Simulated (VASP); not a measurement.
# GaAs (Imm2) in VASP: a series of runs

GaAs is run at these levels: PBEsol; tasks: single point.

Everything below comes from runs of VASP 6.6.1. Logs are shortened: lines on timing, memory, paths and dates and some standing lists are left out, and cuts for length are marked.

## 1. The cell of the first run

It takes space group Imm2 (No. 44, orthorhombic). The conventional cell has a = 3.992 Å, b = 4.042 Å, c = 5.645 Å, α = 90.00°, β = 90.00°, γ = 90.00°. Ga (site symmetry mm2) has 4 As at 2.45 to 2.46 Å within 3.2 Å. Within 3.2 Å of As (site symmetry mm2) lie 4 Ga at 2.45 to 2.46 Å.

## 2. Single point, PBEsol (strained cell)

Contents of INCAR:

```
SYSTEM = GaAs
PREC     = Accurate       ! precision mode
ENCUT    = 500            ! plane-wave cutoff, eV
EDIFF    = 1E-6           ! SCF threshold, eV
ISMEAR   = 0              ! smearing method
SIGMA    = 0.02           ! smearing width, eV
LREAL    = .FALSE.        ! projectors in reciprocal space
LASPH    = .TRUE.         ! aspherical terms in the spheres
NELM     = 120            ! most SCF steps
ALGO     = Normal         ! electronic algorithm
ISIF     = 2              ! what is computed and relaxed
LWAVE    = .FALSE.        ! write WAVECAR
LCHARG   = .TRUE.         ! write CHGCAR
GGA      = PS             ! functional
LELF     = .TRUE.         ! ELF
LVHAR    = .TRUE.       
NBANDS   = 16             ! bands
GGA_COMPAT= .FALSE.
```

Contents of KPOINTS:

```
Automatic mesh
0
G
  10 10 10
  0 0 0
```

Contents of POSCAR:

```
GaAs
1.0
    0.0176857123      2.8403253932      2.8226396809
    2.8403253932      0.0176857123      2.8226396809
    2.8580111055      2.8580111055      0.0000000000
Ga As
1 1
Direct
    0.0008560168      0.0008560168     -0.0008560168
    0.2491439832      0.2491439832      0.2508560168
```

Potentials or basis: VASP PAW PBE potentials, release 64 (Ga_d, As).

Started as:

```
$ cat potpaw_PBE.64/Ga_d/POTCAR potpaw_PBE.64/As/POTCAR > POTCAR
$ mpirun -np 1 vasp_std > vasp.out
```

OUTCAR:

```text
SYSTEM = GaAs
   PREC = Accurate
   ENCUT = 500
   EDIFF = 1E-6
   ISMEAR = 0
   LREAL = .FALSE.
   LASPH = .TRUE.
   NELM = 120
   ISIF = 2
   GGA = PS

 ion  position               nearest neighbor table
   1  0.001  0.001  0.999-   2 2.45   2 2.45   2 2.46   2 2.46
   2  0.249  0.249  0.251-   1 2.45   1 2.45   1 2.46   1 2.46

  LATTYP: Found a body centered orthorhombic cell.
 ALAT       =     3.9918153184
 B/A-ratio  =     1.0125313283
 C/A-ratio  =     1.4142135624

  Lattice vectors:

 A1 = (   2.8403253932,   0.0176857123,  -2.8226396809)
 A2 = (  -2.8403253932,  -0.0176857123,  -2.8226396809)
 A3 = (   0.0176857123,   2.8403253932,   2.8226396809)

Analysis of symmetry for initial positions (statically):
=====================================================================
 Subroutine PRICEL returns:
 Original cell was already a primitive cell.

 Routine SETGRP: Setting up the symmetry group for a
 body centered orthorhombic supercell.

 Subroutine GETGRP returns: Found  4 space group operations
 (whereof  4 operations were pure point group operations)
 out of a pool of  8 trial point group operations.

The static configuration has the point symmetry C_2v.

Analysis of symmetry for dynamics (positions and initial velocities):
=====================================================================
 Subroutine PRICEL returns:
 Original cell was already a primitive cell.

 Routine SETGRP: Setting up the symmetry group for a
 body centered orthorhombic supercell.

 Subroutine GETGRP returns: Found  4 space group operations
 (whereof  4 operations were pure point group operations)
 out of a pool of  8 trial point group operations.

The dynamic configuration has the point symmetry C_2v.

 Subroutine INISYM returns: Found  4 space group operations
 (whereof  4 operations are pure point group operations),
 and found     1 'primitive' translations

----------------------------------------------------------------------------------------

                                     Primitive cell

  volume of cell :      45.5412

  direct lattice vectors                    reciprocal lattice vectors
     0.017685712  2.840325393  2.822639681    -0.177139152  0.177139152  0.177139152
     2.840325393  0.017685712  2.822639681     0.177139152 -0.177139152  0.177139152
     2.858011106  2.858011106  0.000000000     0.174946836  0.174946836 -0.177139152

  length of vectors
[... 82 lines left out ...]
   EDIFF  = 0.1E-05   stopping-criterion for ELM
   LREAL  =      F    real-space projection
   EDIFFG = 0.1E-04   stopping-criterion for IOM
   NSW    =      0    number of steps for IOM
   IBRION =     -1    ionic relax: 0-MD 1-quasi-New 2-CG
   NFREE  =      0    steps in history (QN), initial steepest desc. (CG)
   ISIF   =      2    stress and relaxation
   ISYM   =      2    0-nonsym 1-usesym 2-fastsym
   POTIM  = 0.5000    time-step for ionic-motion
   TEBEG  =    0.0;   TEEND  =   0.0 temperature during run
   PSTRESS=    0.0 pullay stress
   NELECT =      18.0000    total number of electrons
   NUPDOWN=      -1.0000    fix difference up-down
   EMIN   =  10.00;   EMAX   =-10.00  energy-range for DOS
   EFERMI =   0.00;   METHOD = LEGACY
   ISMEAR =     0;   SIGMA  =   0.02  broadening in eV -4-tet -1-fermi 0-gaus
   EFERMI_NEDOS =   21; number of points for ismear=-14 and -15
   IALGO  =     38    algorithm
   IMIX   =      4    mixing-type and parameters
     AMIX     =   0.40;   BMIX     =  1.00
     AMIX_MAG =   1.60;   BMIX_MAG =  1.00
  volume/ion in A,a.u.               =      22.77       153.66
  Fermi-wavevector in a.u.,A,eV,Ry     =   1.201427  2.270368 19.639016  1.443427
  Thomas-Fermi vector in A             =   2.337236
   LORBIT       =      0    0 simple, 1 ext, 2 COOP (PROOUT), +10 PAW based schemes
   GGA     = PS    functional components
   LHFCALC =     F    Hartree Fock is set to
   AEXX    =    0.0000 exact exchange contribution
   IVDW    =     0    specifies the selected vdW correction
   LEPSILON=     F    determine dielectric tensor
   LRPA    =     F    only Hartree local field effects (RPA)
 non-spin polarized calculation
 Gauss-broadening in eV      SIGMA  =   0.02
  energy-cutoff  :      500.00
  volume of cell :       45.54
 maximum number of plane-waves:      1181
 NGX is ok and might be reduce to    30
   NGX = 15   NGY = 15   NGZ = 15

 number of electron      17.9999992 magnetization

 Free energy of the ion-electron system (eV)
  ---------------------------------------------------
  ext. energy  EPLUGINS =         0.00000000
  ---------------------------------------------------
  free energy    TOTEN  =        -9.09001094 eV

  energy without entropy =       -9.09001094  energy(sigma->0) =       -9.09001094

 E-fermi :   3.9335     XC(G=0):  -9.7375

 val. band max:        3.7650368527   @ k =   0.0000   0.0000   0.0000
 cond. band min:       4.1237578765   @ k =   0.0000   0.0000   0.0000
 fundamental gap:      0.3587210238
 Fermi energy:         3.9335121771

 k-point     1 :       0.0000    0.0000    0.0000
  band No.  band energies     occupation
      1     -11.0310      2.00000
      2     -11.0308      2.00000
      3     -11.0294      2.00000
      4     -10.9528      2.00000
      5     -10.9518      2.00000
      6      -8.9655      2.00000
[... 433 lines left out ...]
      3     -10.9930      2.00000
      4     -10.9707      2.00000
      5     -10.9421      2.00000
      6      -7.2292      2.00000
[... 8 lines left out ...]
     15      15.9116      0.00000
     16      16.4262      0.00000

 [... further k-points ...]

------------------------ aborting loop because EDIFF is reached ----------------------------------------

  FORCE on cell =-STRESS in cart. coord.  units (eV):
  Direction    XX          YY          ZZ          XY          YZ          ZX
  --------------------------------------------------------------------------------------
  -------------------------------------------------------------------------------------
  Total       -0.0917919     -0.0917919      0.0113446     -0.1920993      0.0000000      0.0000000
  in kB       -3.2293115     -3.2293115      0.3991117     -6.7582091      0.0000000      0.0000000
  external PRESSURE =      -2.0198371 kB  Pullay stress =       0.0000000 kB

 VOLUME and BASIS-vectors are now :
 -----------------------------------------------------------------------------
  energy-cutoff  :      500.00
  volume of cell :       45.54
      direct lattice vectors                 reciprocal lattice vectors
     0.017685712  2.840325393  2.822639681    -0.177139152  0.177139152  0.177139152
     2.840325393  0.017685712  2.822639681     0.177139152 -0.177139152  0.177139152
     2.858011106  2.858011106  0.000000000     0.174946836  0.174946836 -0.177139152

 POSITION                                       TOTAL-FORCE (eV/Angst)
 -----------------------------------------------------------------------------------
      2.85801      2.85801      0.00483         0.000000      0.000000      0.000652
      1.42901      1.42901      1.40649        -0.000000     -0.000000     -0.000652
 -----------------------------------------------------------------------------------
    total drift:                               -0.000000     -0.000000      0.000255

  FREE ENERGIE OF THE ION-ELECTRON SYSTEM (eV)
  ---------------------------------------------------
  free  energy   TOTEN  =        -9.0900109448 eV

  energy  without entropy=       -9.0900109448  energy(sigma->0) =       -9.09001094
```

stdout:

```text
POSCAR found type information on POSCAR GaAs
 POSCAR found :  2 types and       2 ions
 scaLAPACK will be used
 -----------------------------------------------------------------------------
|                                                                             |
|                                                                             |
|     You enforced a specific xc type in the INCAR file but a different       |
|     I HOPE YOU KNOW WHAT YOU ARE DOING!                                     |
|                                                                             |
 -----------------------------------------------------------------------------

 LDA part: xc-table for (Slater+PW92), standard interpolation
 POSCAR, INCAR and KPOINTS ok, starting setup
 FFT: planning ... GRIDC
 FFT: planning ... GRID_SOFT
 FFT: planning ... GRID
 WAVECAR not read
 entering main loop
```

Run time: 2 min. Hardware: 1 thread of Intel Xeon 8259CL, shared host; peak memory 0.26 GiB.

What came out:

```
Free energy            : -9.0900 eV
Pressure               : -0.2 GPa
Band gap on the k mesh : 0.36 eV
```

Levels at points of the mesh, in eV from the valence-band top:
```tsv
k point	band 7	band 8	band 9	band 10	band 11	band 12
(0.00, 0.00, 0.00)	-0.09	-0.02	0.00	0.36	3.59	3.65
(0.50, 0.00, 0.00)	-6.66	-1.24	-1.16	0.81	4.48	4.56
(0.50, 0.50, 0.00)	-6.82	-2.80	-2.66	1.26	1.54	10.00
(0.00, 0.00, 0.50)	-6.68	-1.15	-1.13	0.93	4.57	4.58
(0.50, 0.00, 0.50)	-6.86	-2.69	-2.69	1.34	1.56	9.98
```

Caveat: the cell differs from its parent crystal (strained cell); semilocal functionals underestimate gaps, and a narrow one can read as zero; the PAW data sets were made with another functional, which shifts forces and pressure a little. A k mesh can miss the band edges.

[end of part 1 of 2]
